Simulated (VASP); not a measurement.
Wanted: the native input for a VASP 6.6.1 run.

| Quantity | Value |
| --- | --- |
| Task | single point |
| Functional | PBE |
| Potentials or basis | VASP PAW PBE potentials, release 64 (Ta_pv, Bi_d, O) |
| Cutoff | 600 eV |
| k mesh | 4 × 4 × 3 |
| Occupations | gaussian, width 0.15 eV |
| Spin | no spin polarisation |
| Dipole correction | no |
| Further INCAR settings | ALGO = Normal; EDIFF = 1e-06; NBANDS = 23 |

The structure of TaBiO lies in POSCAR:

```
TaBiO
1.0
    2.3068436334     -2.3076332297      0.0000000000
    2.3068436334      2.3076332297      0.0000000000
    0.0000000000      0.0000000000      6.0163352368
Ta Bi O
1 1 1
Direct
    0.0000000000      0.0000000000      0.0000000000
    0.0000000000      0.0000000000      0.5000000000
    0.5000000000      0.5000000000      0.5000000000
```

The cell was generated, and may not be a known phase.

These files were run (other wordings do the same):

INCAR

```
PREC = Accurate ; ENCUT = 600
EDIFF = 1E-6 ; ISMEAR = 0
SIGMA = 0.15 ; LREAL = F
LASPH = T ; NELM = 120
ALGO = Normal ; ISIF = 2
LWAVE = F ; LCHARG = F
GGA = PE ; NBANDS = 23
GGA_COMPAT = F
```

KPOINTS

```
regular mesh
0
Gamma
  4 4 3
```

Potentials or basis: VASP PAW PBE potentials, release 64 (Ta_pv, Bi_d, O).

Run with:

```bash
$ cat potpaw_PBE.64/Ta_pv/POTCAR potpaw_PBE.64/Bi_d/POTCAR potpaw_PBE.64/O/POTCAR > POTCAR
$ mpirun -np 1 vasp_std > vasp.out
```

Results of the run:

```yaml
Pressure: 0.1 GPa
Band_gap_on_the_k_mesh: zero (bands 16 and 17 overlap by 0.75 eV)
```

Caveat: the k points lie up to 0.48 Å⁻¹ apart, too coarse for converged energies and pressures of a metal; spin-orbit coupling is left out, which moves the levels of the heavy elements.

Run time: 25 s on 1 thread of Intel Xeon 8481C, with other jobs on the host, peak memory 0.2 GiB.
